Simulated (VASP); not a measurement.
Here is a VASP 6.6.1 calculation.

INCAR

```
SYSTEM = TiMo59S119
PREC = Accurate
ENCUT = 400
EDIFF = 1E-6
ISMEAR = -1
SIGMA = 0.01
LREAL = Auto
LASPH = .True.
NELM = 120
ALGO = Normal
ISIF = 2
LWAVE = .False.
LCHARG = .False.
GGA = PE
NELECT = 1550.0
NBANDS = 871
GGA_COMPAT = .False.
LUSENCCL = .False.
```

Contents of KPOINTS:

```
Automatic mesh
0
Gamma
  1 1 1
  0 0 0
```

The input POSCAR:

```
TiMo59S119
1.0
   15.6116446600      0.0000001400      0.0000000000
   -0.0000001500     16.2240970400      0.0000000000
    0.0000000000      0.0000000000     12.0827026900
Mo S Ti
59 119 1
Direct
   -0.0000198548      0.2216985014      0.2512123387
    0.0999458444      0.0553034775      0.2513637121
   -0.0000915972      0.1112207352      0.7512691682
    0.0999177906      0.2779008887      0.7512857208
    0.0008512289      0.5556014598      0.2506959807
    0.0995018841      0.3886493017      0.2506209974
[... 171 lines left out ...]
    0.9004731691      0.9440502504      0.1210425380
    0.6142119739      0.5475586032      0.2501143227
```

Potentials or basis: VASP PAW PBE potentials, release 64 (Mo_sv, S, Ti_sv).

Run with:

```sh
$ cat potpaw_PBE.64/Mo_sv/POTCAR potpaw_PBE.64/S/POTCAR potpaw_PBE.64/Ti_sv/POTCAR > POTCAR
$ mpirun -np 1 vasp_gam > vasp.out
```

(1) What does it give for the largest force?

## Answers

(1) 0.766 eV/Å.

Caveat: the k points lie up to 0.52 Å⁻¹ apart; the cell carries a net charge on a neutralising background, which shifts energy and pressure.

Timing: the PBE single point behind this (179 atoms in its input) needed 5.7 min of wall time on one NVIDIA H100 GPU, with one MPI rank of AMD EPYC 7R13 (Zen 3). The host and GPU were shared with other jobs, which can slow a run.
